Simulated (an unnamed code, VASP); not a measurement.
MoSe2 in VASP and in the unnamed code

```xyz
3
Lattice="3.2857 0.0000 0.0000 -1.6429 2.8743 0.0000 0.0000 0.0000 30.9777" Properties=species:S:1:pos:R:3 pbc="T T T"
Mo    0.0000    1.9183    9.0000
Se    1.6429    0.9570   10.6589
Se    1.6429    0.9570    7.3411
```

Change from the starting cell: uniaxial_x strain -1.0%.

Alike in both runs: task single point; functional r2SCAN; k mesh 12 × 12 × 1; no spin polarisation.

|  | VASP | unnamed code |
| --- | --- | --- |
| version | VASP 6.6.1 | unnamed code |
| potentials or method | VASP PAW PBE potentials, release 64 (Mo_sv, Se) | plane waves, PAW |
| plane-wave cutoff (eV) | 440 | 500 |
| occupations | gaussian, width 0.01 eV | fixed |
| valence electrons in the cell | 26 | 46 |

|  | VASP | unnamed code | unnamed code less VASP |
| --- | --- | --- | --- |
| gap on the k mesh at the Fermi level (eV) | 1.58 | 1.57 | -0.004 |
| rms of the force components (eV/Å) | 0.018 | 0.002 | -0.0160 |

VASP's potentials were made for PBE, not for r2SCAN. Atom by atom the forces differ by 0.018 eV/Å (rms over components). VASP's potentials hold 26 valence electrons a cell and the unnamed code's 46, so a difference there can come from the potentials and not from the codes.

How long it took:

- unnamed code: 31 s of wall time on 2 threads of an AMD EPYC 7R13 (Zen 3), started by `dft run input.yaml --threads 2 --pin off --max-ram 18432MiB --backend cpu --events-out ev --progress --plain --runs-dir out`.

Each time is that of a single run on a host shared with other jobs, which can slow it. A time includes anything else that the run computed. The unnamed code was a development build.
